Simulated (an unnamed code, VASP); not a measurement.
# LiGdSe2 in VASP and in the unnamed code

```
Li Gd Se
1.0
     2.09198    1.20781    6.58955
    -2.09198    1.20781    6.58955
     0.00000   -2.41561    6.58955
Li Gd Se
1 1 2
Direct
  0.50000 0.50000 0.50000
  0.00000 0.00000 0.00000
  0.75165 0.75165 0.75165
  0.24835 0.24835 0.24835
```

Change from the starting cell: volume scaled by 1.06, LAPW.

Alike in both runs: task single point; functional PBEsol; k mesh 6 × 6 × 6; occupations fermi-dirac, width 0.05 eV; collinear spin.

```csv
,VASP,unnamed code
version,VASP 6.6.1,unnamed code
potentials or method,"VASP PAW PBE potentials, release 64 (Li_sv, Gd, Se), cutoff 520 eV","all-electron LAPW, scalar-relativistic"
```

|  | VASP | unnamed code | unnamed code less VASP |
| --- | --- | --- | --- |
| rms of the force components (eV/Å) | 0.170 | 0.173 | +0.0031 |
| net moment per atom (μB) | 1.75 | 1.75 | 0.000 |
| size of the moment on the site where the two differ most (μB) | 6.77 | 6.96 | +0.184 |

VASP's potentials were made for PBE, not for PBEsol. Site moments also hang on the region over which each program counts them. Atom by atom the forces differ by 0.003 eV/Å (rms over components). The unnamed code ran all-electron here, and VASP with PAW potentials.

Neither program's run includes spin-orbit coupling. Noted on VASP's run: the cutoff is under 1.25 times that of the potentials, so the pressure is a little rough.

Time and hardware:

- unnamed code: 42 s of wall time on 2 threads of an Arm Neoverse V2, started by `dft run input.yaml --threads 2 --pin off --max-ram 6144MiB --backend cpu --events-out ev --progress --plain --runs-dir out`.

Each run was timed once on a host shared with other jobs, which can slow it. A run may also have computed things that aren't shown. The unnamed code was a development build. These times show the scale of the cost.
